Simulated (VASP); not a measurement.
The system is KBr.

```
K Br
1.0
     4.22139    0.00000    0.00000
    -2.11070    3.65583    0.00000
     0.00000    0.00000    4.69182
K Br
1 1
Direct
  0.00000 0.00000 0.38889
  0.33333 0.66667 0.93121
```

The cell was generated, and may not be a known phase.

- Program: VASP 6.6.1
- Task: relaxation of cell and atoms
- Functional: PBE
- Potentials or basis: VASP PAW PBE potentials, release 64 (K_sv, Br)
- Cutoff: 500 eV
- k mesh: 4 × 4 × 3
- Occupations: gaussian, width 0.15 eV
- Spin: no spin polarisation

At the start: pressure 0.4 GPa; volume 36.20 Å³/atom.

Q: How do energy, volume and symmetry change on relaxing?

A: Over 6 steps the energy falls by 79.0 meV/atom and the volume is 38.62 Å³/atom (+6.7 %); space group P3m1 (No. 156, to 0.1 Å) before and after.

The path:
| step | energy change (eV) | largest force (eV/Å) | pressure (GPa) | volume (Å³) |
| --- | --- | --- | --- | --- |
| 1 | 0.0000 | 0.1881 | 0.36 | 72.41 |
| 2 | -0.0754 | 0.1795 | 0.32 | 73.20 |
| 3 | -0.1526 | 0.1327 | 0.36 | 74.50 |
| 4 | -0.1526 | 0.1299 | 0.37 | 74.54 |
| 5 | -0.1568 | 0.0972 | 0.07 | 76.00 |
| 6 | -0.1579 | 0.0734 | -0.16 | 77.25 |

Final structure:
```
K Br
1.0
     4.60306    0.00000    0.00000
    -2.30153    3.98637    0.00000
     0.00000    0.00000    4.20975
K Br
1 1
Direct
  0.00000 0.00000 0.40027
  0.33333 0.66667 0.91984
```

Caveat: the k points lie up to 0.50 Å⁻¹ apart in the final cell; the relaxation stopped at a loose force limit of 0.08 eV/Å, so its end isn't a converged minimum.

The PBE cell relaxation behind this (2 atoms in its input) took 52 s of wall time on one MPI rank of Intel Xeon 6975P-C (Granite Rapids). Command: `mpirun -np 1 vasp_std > vasp.out`. The host was shared, so the time is rough.
